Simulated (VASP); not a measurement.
Wanted: the native input for a VASP 6.6.1 run.

```yaml
Task: single point
Functional: r2SCAN
Potentials_or_basis: VASP PAW PBE potentials, release 64 (As, In_d, Sb)
Cutoff: 520 eV
k_mesh: 6 × 6 × 6
Occupations: fermi-dirac, width 0.02 eV
Spin: no spin polarisation
Dipole_correction: no
Further_INCAR_settings: ALGO = Normal; EDIFF = 1e-06; NBANDS = 36
```

The system is In3SbAs2.

```
As In Sb
1.0
    -2.21374    6.64060    3.12598
     2.21374   -6.64060    3.12598
     2.21374    6.64060   -3.12598
As In Sb
2 3 1
Direct
  0.33245 0.00072 0.33173
  0.66899 0.00072 0.66827
  0.56452 0.73927 0.82525
  0.91402 0.73927 0.17475
  0.27207 0.77207 0.50000
  0.99795 0.99795 0.00000
```

One way to write it, as run:

POSCAR

```
In3SbAs2
1.0
   -2.2137428630      6.6405998470      3.1259822716
    2.2137428630     -6.6405998470      3.1259822716
    2.2137428630      6.6405998470     -3.1259822716
As In Sb
2 3 1
Direct
    0.3324506013      0.0007186254      0.3317319759
    0.6689866495      0.0007186254      0.6682680241
    0.5645207638      0.7392722332      0.8252485307
    0.9140237025      0.7392722332      0.1747514693
    0.2720702195      0.7720702195      0.5000000000
   -0.0020519367     -0.0020519367      0.0000000000
```

INCAR.step1

```
SYSTEM = In3SbAs2
PREC     = Accurate       ! precision mode
ENCUT    = 520            ! plane-wave cutoff, eV
ISMEAR   = -1             ! smearing method
SIGMA    = 0.02           ! smearing width, eV
LREAL    = .False.        ! projectors in reciprocal space
LASPH    = .True.         ! aspherical terms in the spheres
NELM     = 100            ! most SCF steps
NBANDS   = 36             ! bands
GGA      = PE             ! functional
ALGO     = Normal         ! electronic algorithm
EDIFF    = 1E-4           ! SCF threshold, eV
LWAVE    = .True.         ! write WAVECAR
LCHARG   = .False.        ! write CHGCAR
```

INCAR.step2

```
SYSTEM = In3SbAs2
PREC     = Accurate       ! precision mode
ENCUT    = 520            ! plane-wave cutoff, eV
EDIFF    = 1E-6           ! SCF threshold, eV
ISMEAR   = -1             ! smearing method
SIGMA    = 0.02           ! smearing width, eV
LREAL    = .False.        ! projectors in reciprocal space
LASPH    = .True.         ! aspherical terms in the spheres
NELM     = 100            ! most SCF steps
ALGO     = Normal         ! electronic algorithm
ISIF     = 2              ! what is computed and relaxed
LWAVE    = .False.        ! write WAVECAR
LCHARG   = .False.        ! write CHGCAR
METAGGA  = R2SCAN         ! meta-GGA
LMIXTAU  = .True.       
NBANDS   = 36             ! bands
ISTART   = 1
```

KPOINTS

```
Automatic mesh
0
Gamma
  6 6 6
  0 0 0
```

Potentials or basis: VASP PAW PBE potentials, release 64 (As, In_d, Sb).

The run is started by

```console
$ cat potpaw_PBE.64/As/POTCAR potpaw_PBE.64/In_d/POTCAR potpaw_PBE.64/Sb/POTCAR > POTCAR
$ cp INCAR.step1 INCAR
$ mpirun -np 1 vasp_std > vasp.out
$ cp INCAR.step2 INCAR
$ mpirun -np 1 vasp_std > vasp.out
```

Results of the run:

```yaml
Pressure: 0.0 GPa
Band_gap_on_the_k_mesh: 0.03 eV (least direct gap 0.10 eV)
```

Caveat: semilocal functionals underestimate gaps, and a narrow one can read as zero; the PAW data sets were made with another functional, which shifts forces and pressure a little; spin-orbit coupling is left out, which moves the levels of the heavy elements.

It took 30 min on 1 thread of Intel(R) Xeon(R) 6975P-C (Granite Rapids), on a shared host, peak memory 0.72 GiB.
